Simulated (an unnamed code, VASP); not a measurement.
# Two plane-wave programs on KCl

```
K Cl
1.0
     0.00000    3.10394    3.10394
     3.10394    0.00000    3.10394
     3.10394    3.10394    0.00000
K Cl
1 1
Direct
  0.00000 0.00000 0.00000
  0.50000 0.50000 0.50000
```

Alike in both runs: task single point; functional PBE0; k mesh 4 × 4 × 4; occupations fermi-dirac, width 0.05 eV; no spin polarisation.

|  | VASP | unnamed code |
| --- | --- | --- |
| version | VASP 6.6.1 | unnamed code |
| potentials or method | VASP PAW PBE potentials, release 64 (K_sv, Cl) | unnamed-code PAW |
| plane-wave cutoff (eV) | 520 | 420 |
| valence electrons in the cell | 16 | 16 |

```tsv
	VASP	unnamed code	unnamed code less VASP
gap on the k mesh at the Fermi level (eV)	7.40	7.39	-0.010
least direct gap on the mesh (eV)	7.40	7.39	-0.010
pressure (GPa)	1.3	1.3	0.00
```

The k mesh is coarse, so the values compare programs but aren't converged.

How long it took:

|  | VASP | unnamed code |
| --- | --- | --- |
| wall time | not given | 9.9 s |
| run on | 1 core | 2 threads |
| processor | Intel Xeon Platinum 8259CL (Skylake/Cascade Lake) | AMD EPYC 7R13 (Zen 3) |
| GPUs | none | 1 NVIDIA H100 GPU |
| launch command | `mpirun -np 1 vasp_std > vasp.out` | not recorded |

Each time is that of a single run on a host shared with other jobs, which can slow it. A time includes anything else that the run computed. The unnamed code was a development build.
